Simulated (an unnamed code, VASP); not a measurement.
# Two plane-wave programs on Si

```xyz
8
Lattice="0.0000 0.0000 3.8608 3.3456 -3.3456 -1.9304 6.6912 6.6912 0.0000" Properties=species:S:1:pos:R:3 pbc="T T T"
Si    1.1951    1.1951   -0.0233
Si    4.5407    4.5407    1.9537
Si    2.1505    2.1505    1.9537
Si    5.4961    5.4961   -0.0233
Si    2.1505   -2.1505    1.6748
Si    5.4961    1.1951    0.2556
Si    1.1951   -1.1951   -0.2556
Si    4.5407    2.1505    2.1860
```

Change from the starting cell: mode 4 frozen in at -0.256 Å and mode 7 at +0.000 Å (largest displacements).

Alike in both runs: task single point; functional PBE; k mesh 10 × 10 × 4; occupations gaussian, width 0.05 eV; no spin polarisation.

|  | VASP | unnamed code |
| --- | --- | --- |
| version | VASP 6.6.1 | unnamed code |
| potentials or method | VASP PAW PBE potentials, release 64 (Si) | scalar-relativistic, plane waves, PAW |
| plane-wave cutoff (eV) | 520 | 420 |
| valence electrons in the cell | 32 | 32 |

|  | VASP | unnamed code | unnamed code less VASP |
| --- | --- | --- | --- |
| gap on the k mesh at the Fermi level (eV) | 0.03 | 0.03 | +0.001 |
| least direct gap on the mesh (eV) | 0.43 | 0.43 | +0.001 |
| pressure (GPa) | -0.4 | -0.4 | +0.05 |
| traceless stress, the component that is largest in VASP (GPa) | 0.14 | 0.14 | 0.000 |
| rms of the force components (eV/Å) | 0.189 | 0.188 | -0.0007 |

Atom by atom the forces differ by 0.001 eV/Å (rms over components).

Time and hardware:

|  | VASP | unnamed code |
| --- | --- | --- |
| wall time | not given | 22 s |
| run on | 1 core | 2 threads |
| processor | Intel Xeon Platinum 8488C (Sapphire Rapids) | Arm Neoverse N1 |
| launch command | `mpirun -np 1 vasp_std > vasp.out` | `dft run input.yaml --threads 2 --pin off --max-ram 4096MiB --backend cpu --events-out ev --progress --plain --runs-dir out` |

Each time is that of a single run on a host shared with other jobs, which can slow it. A time includes anything else that the run computed. The unnamed code was a development build.
